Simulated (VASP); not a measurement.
# Pt (Im-3m) in VASP: notebook

The runs below take Pt through electric field gradients, with PBE.

Program: VASP 6.6.1. These are calculated values, not measurements. Logs are shortened: lines on timing, memory, paths and dates and some standing lists are left out, and cuts for length are marked.

## (1) The cell of the first run

Symmetry: Im-3m, No. 229, cubic system. Conventional cell: a = 3.099 Å, b = 3.099 Å, c = 3.099 Å, α = 90.00°, β = 90.00°, γ = 90.00°. Pt (site symmetry m-3m) has 14 Pt at 2.68 to 3.10 Å within 3.5 Å.

This isn't the form of Pt at room conditions, which is fcc.

## (2) Electric field gradients, PBE (14.88 Å³/atom)

Contents of INCAR:

```
ALGO = Normal
EDIFF = 1E-8
ENCUT = 400
GGA = PE
GGA_COMPAT = F
ISIF = 2
ISMEAR = -1
LASPH = T
LCHARG = F
LEFG = T
LREAL = F
LWAVE = F
NBANDS = 11
NELM = 120
PREC = Accurate
SIGMA = 0.05
```

Contents of KPOINTS:

```
k-points
0
Gamma
  15 15 15
```

Contents of POSCAR:

```
Pt
1.0
   -1.5493196565      1.5493196565      1.5493196565
    1.5493196565     -1.5493196565      1.5493196565
    1.5493196565      1.5493196565     -1.5493196565
Pt
1
Direct
    0.0000000000      0.0000000000      0.0000000000
```

Potentials or basis: VASP PAW PBE potentials, release 64 (Pt).

Started as:

```bash
$ cat potpaw_PBE.64/Pt/POTCAR > POTCAR
$ mpirun -np 1 vasp_std > vasp.out
```

OUTCAR:

```text
EDIFF = 1E-8
   ENCUT = 400
   GGA = PE
   ISIF = 2
   ISMEAR = -1
   LASPH = T
   LREAL = F
   NELM = 120
   PREC = Accurate

 ion  position               nearest neighbor table
   1  0.000  0.000  0.000-

  LATTYP: Found a body centered cubic cell.
 ALAT       =     3.0986393130

  Lattice vectors:

 A1 = (  -1.5493196565,   1.5493196565,   1.5493196565)
 A2 = (   1.5493196565,  -1.5493196565,   1.5493196565)
 A3 = (   1.5493196565,   1.5493196565,  -1.5493196565)

Analysis of symmetry for initial positions (statically):
=====================================================================
 Subroutine PRICEL returns:
 Original cell was already a primitive cell.

 Routine SETGRP: Setting up the symmetry group for a
 body centered cubic supercell.

 Subroutine GETGRP returns: Found 48 space group operations
 (whereof 48 operations were pure point group operations)
 out of a pool of 48 trial point group operations.

The static configuration has the point symmetry O_h .

Analysis of symmetry for dynamics (positions and initial velocities):
=====================================================================
 Subroutine PRICEL returns:
 Original cell was already a primitive cell.

 Routine SETGRP: Setting up the symmetry group for a
 body centered cubic supercell.

 Subroutine GETGRP returns: Found 48 space group operations
 (whereof 48 operations were pure point group operations)
 out of a pool of 48 trial point group operations.

The dynamic configuration has the point symmetry O_h .

 Subroutine INISYM returns: Found 48 space group operations
 (whereof 48 operations are pure point group operations),
 and found     1 'primitive' translations

----------------------------------------------------------------------------------------

                                     Primitive cell

  volume of cell :      14.8759

  direct lattice vectors                    reciprocal lattice vectors
    -1.549319657  1.549319657  1.549319657     0.000000000  0.322722298  0.322722298
     1.549319657 -1.549319657  1.549319657     0.322722298  0.000000000  0.322722298
     1.549319657  1.549319657 -1.549319657     0.322722298  0.322722298  0.000000000

  length of vectors
     2.683500362  2.683500362  2.683500362     0.456398251  0.456398251  0.456398251

  position of ions in fractional coordinates (direct lattice)
     0.000000000  0.000000000  0.000000000

  ion indices of the primitive-cell ions
   primitive index   ion index
                 1           1

----------------------------------------------------------------------------------------

 KPOINTS: k-points

Automatic generation of k-mesh.
 Grid dimensions read from file:
 generate k-points for:   15   15   15

 Generating k-lattice:

  Cartesian coordinates                     Fractional coordinates (reciprocal lattice)
     0.000000000  0.021514820  0.021514820     0.066666667  0.000000000  0.000000000
     0.021514820  0.000000000  0.021514820     0.000000000  0.066666667  0.000000000
     0.021514820  0.021514820  0.000000000     0.000000000  0.000000000  0.066666667

  Length of vectors
     0.030426550  0.030426550  0.030426550

  Shift w.r.t. Gamma in fractional coordinates (k-lattice)
     0.000000000  0.000000000  0.000000000

 Subroutine IBZKPT returns following result:
 ===========================================

 Found    120 irreducible k-points:

 Following reciprocal coordinates:
            Coordinates               Weight
  0.000000  0.000000  0.000000      1.000000
  0.066667  0.000000  0.000000     12.000000
  0.133333  0.000000  0.000000     12.000000
  0.200000  0.000000  0.000000     12.000000
  0.266667  0.000000  0.000000     12.000000
  0.333333  0.000000  0.000000     12.000000
[... 16 lines left out ...]
  0.333333  0.200000  0.000000     48.000000
  0.400000  0.200000  0.000000     24.000000
 [... further k-points ...]
   k-points           NKPTS =    120   k-points in BZ     NKDIM =    120   number of bands    NBANDS=     11
   number of dos      NEDOS =    301   number of ions     NIONS =      1
   total plane-waves  NPLWV =   5832
   dimension x,y,z NGX =    18 NGY =   18 NGZ =   18
   dimension x,y,z NGXF=    36 NGYF=   36 NGZF=   36
   ions per type =               1
   NGX,Y,Z   is equivalent  to a cutoff of  11.15, 11.15, 11.15 a.u.
   NGXF,Y,Z  is equivalent  to a cutoff of  22.30, 22.30, 22.30 a.u.
 SYSTEM =  unknown system
   PREC   = accura    normal or accurate (medium, high low for compatibility)
   ISTART =      0    job   : 0-new  1-cont  2-samecut
   ICHARG =      2    charge: 1-file 2-atom 10-const
   ISPIN  =      1    spin polarized calculation?
   LNONCOLLINEAR =      F non collinear calculations
   LSORBIT =      F    spin-orbit coupling
   LASPH  =      T    aspherical Exc in radial PAW
   ENCUT  =  400.0 eV  29.40 Ry    5.42 a.u.   4.38  4.38  4.38*2*pi/ulx,y,z
   NELM   =    120;   NELMIN=  2; NELMDL= -5     # of ELM steps
   EDIFF  = 0.1E-07   stopping-criterion for ELM
   LREAL  =      F    real-space projection
   EDIFFG = 0.1E-06   stopping-criterion for IOM
   NSW    =      0    number of steps for IOM
   IBRION =     -1    ionic relax: 0-MD 1-quasi-New 2-CG
   NFREE  =      0    steps in history (QN), initial steepest desc. (CG)
   ISIF   =      2    stress and relaxation
   ISYM   =      2    0-nonsym 1-usesym 2-fastsym
   POTIM  = 0.5000    time-step for ionic-motion
   TEBEG  =    0.0;   TEEND  =   0.0 temperature during run
   PSTRESS=    0.0 pullay stress
   NELECT =      10.0000    total number of electrons
   NUPDOWN=      -1.0000    fix difference up-down
   EMIN   =  10.00;   EMAX   =-10.00  energy-range for DOS
   EFERMI =   0.00;   METHOD = LEGACY
   ISMEAR =    -1;   SIGMA  =   0.05  broadening in eV -4-tet -1-fermi 0-gaus
   EFERMI_NEDOS =   21; number of points for ismear=-14 and -15
   IALGO  =     38    algorithm
   IMIX   =      4    mixing-type and parameters
     AMIX     =   0.40;   BMIX     =  1.00
     AMIX_MAG =   1.60;   BMIX_MAG =  1.00
  volume/ion in A,a.u.               =      14.88       100.39
  Fermi-wavevector in a.u.,A,eV,Ry     =   1.434103  2.710062 27.982457  2.056653
  Thomas-Fermi vector in A             =   2.553549
   LORBIT       =      0    0 simple, 1 ext, 2 COOP (PROOUT), +10 PAW based schemes
   GGA     = PE    functional components
   LHFCALC =     F    Hartree Fock is set to
   AEXX    =    0.0000 exact exchange contribution
   IVDW    =     0    specifies the selected vdW correction
   LEPSILON=     F    determine dielectric tensor
   LRPA    =     F    only Hartree local field effects (RPA)
 non-spin polarized calculation
  energy-cutoff  :      400.00
  volume of cell :       14.88
 maximum number of plane-waves:       278
 NGX is ok and might be reduce to    18
   NGX =  9   NGY =  9   NGZ =  9

 number of electron      10.0000000 magnetization

 number of electron       9.9999997 magnetization

 Free energy of the ion-electron system (eV)
  ---------------------------------------------------
  ext. energy  EPLUGINS =         0.00000000
  ---------------------------------------------------
  free energy    TOTEN  =        -5.96909694 eV

  energy without entropy =       -5.96389399  energy(sigma->0) =       -5.96649546

 E-fermi :  11.3157     XC(G=0): -13.5657

 val. band max:       11.3079841464   @ k =  -0.2667   0.3333   0.1333
 cond. band min:      11.3333531894   @ k =  -0.4000   0.4000   0.0667
 fundamental gap:      0.0253690429
 Fermi energy:        11.3157180266

 k-point     1 :       0.0000    0.0000    0.0000
  band No.  band energies     occupation
      1       1.1726      2.00000
      2       7.4848      2.00000
      3       7.4848      2.00000
      4       7.4848      2.00000
      5      10.1984      2.00000
      6      10.1984      2.00000
      7      28.3752      0.00000
      8      28.3752      0.00000
      9      28.3752      0.00000
     10      39.1857      0.00000
     11      39.1857      0.00000

 k-point     2 :       0.0667    0.0000    0.0000
  band No.  band energies     occupation
      1       1.3645      2.00000
      2       7.4061      2.00000
      3       7.4835      2.00000
      4       7.6425      2.00000
      5      10.0948      2.00000
      6      10.2033      2.00000
      7      28.4737      0.00000
      8      28.5698      0.00000
      9      28.6643      0.00000
     10      36.9753      0.00000
     11      37.6736      0.00000
[... 295 lines left out ...]
 k-point    24 :       0.4000    0.2000    0.0000
  band No.  band energies     occupation
      1       5.0563      2.00000
      2       6.2552      2.00000
      3       8.2651      2.00000
      4       9.9963      2.00000
      5      10.9420      1.99887
      6      16.1012      0.00000
      7      17.5465      0.00000
      8      23.0657      0.00000
      9      27.2400      0.00000
     10      34.8423      0.00000
     11      34.9701      0.00000

 [... further k-points ...]

------------------------ aborting loop because EDIFF is reached ----------------------------------------

  FORCE on cell =-STRESS in cart. coord.  units (eV):
  Direction    XX          YY          ZZ          XY          YZ          ZX
  --------------------------------------------------------------------------------------
  -------------------------------------------------------------------------------------
  Total        1.5475645      1.5475645      1.5475645     -0.0000000     -0.0000000     -0.0000000
  in kB      166.6772264    166.6772264    166.6772264     -0.0000000     -0.0000000     -0.0000000
  external PRESSURE =     166.6772264 kB  Pullay stress =       0.0000000 kB

 VOLUME and BASIS-vectors are now :
 -----------------------------------------------------------------------------
  energy-cutoff  :      400.00
  volume of cell :       14.88
      direct lattice vectors                 reciprocal lattice vectors
    -1.549319657  1.549319657  1.549319657     0.000000000  0.322722298  0.322722298
     1.549319657 -1.549319657  1.549319657     0.322722298  0.000000000  0.322722298
     1.549319657  1.549319657 -1.549319657     0.322722298  0.322722298  0.000000000

 POSITION                                       TOTAL-FORCE (eV/Angst)
 -----------------------------------------------------------------------------------
      0.00000      0.00000      0.00000        -0.000000      0.000000      0.000000
 -----------------------------------------------------------------------------------
    total drift:                               -0.000000      0.000000      0.000000

  FREE ENERGIE OF THE ION-ELECTRON SYSTEM (eV)
  ---------------------------------------------------
  free  energy   TOTEN  =        -5.9690969422 eV

  energy  without entropy=       -5.9638939875  energy(sigma->0) =       -5.96649546

 Electric field gradients (V/A^2)
---------------------------------------------------------------------
 ion       V_xx      V_yy      V_zz      V_xy      V_xz      V_yz
---------------------------------------------------------------------
   1      -0.000    -0.000    -0.000    -0.000    -0.000    -0.000
---------------------------------------------------------------------

 Electric field gradients after diagonalization (V/A^2)
 (convention: |V_zz| > |V_xx| > |V_yy|)
----------------------------------------------------------------------
 ion       V_xx      V_yy      V_zz     asymmetry (V_yy - V_xx)/ V_zz
----------------------------------------------------------------------
   1       0.000     0.000    -0.001       0.000
----------------------------------------------------------------------

           NMR quadrupolar parameters

 Cq : quadrupolar parameter    Cq=e*Q*V_zz/h
 eta: asymmetry parameters     (V_yy - V_xx)/ V_zz
 Q  : nuclear electric quadrupole moment in mb (millibarn)
----------------------------------------------------------------------
 ion       Cq(MHz)       eta       Q (mb)
----------------------------------------------------------------------
   1      -0.000       0.000       1.000
----------------------------------------------------------------------
```

It took 10 s on 1 thread of Intel Xeon (Emerald Rapids), shared host; peak memory 0.13 GiB.

Results:

| Property | Result |
| --- | --- |
| Free energy | -5.9691 eV |
| Pressure | 16.7 GPa |
| Band gap on the k mesh | zero (bands 5 and 6 overlap by 2.33 eV) |
| Largest electric field gradient by atom | under 0.05 V/Å² on every atom |

Levels at points of the mesh, in eV from the Fermi level:
| k point | band 3 | band 4 | band 5 | band 6 | band 7 | band 8 |
| --- | --- | --- | --- | --- | --- | --- |
| (0.00, 0.00, 0.00) | -3.83 | -3.83 | -1.12 | -1.12 | 17.06 | 17.06 |

Caveat: the cell stands under pressure; spin-orbit coupling is left out, which moves the levels of the heavy elements.

(Part 1 of 2 ends here.)

The gap in the log of VASP goes by the Fermi energy; the results here count the filled bands.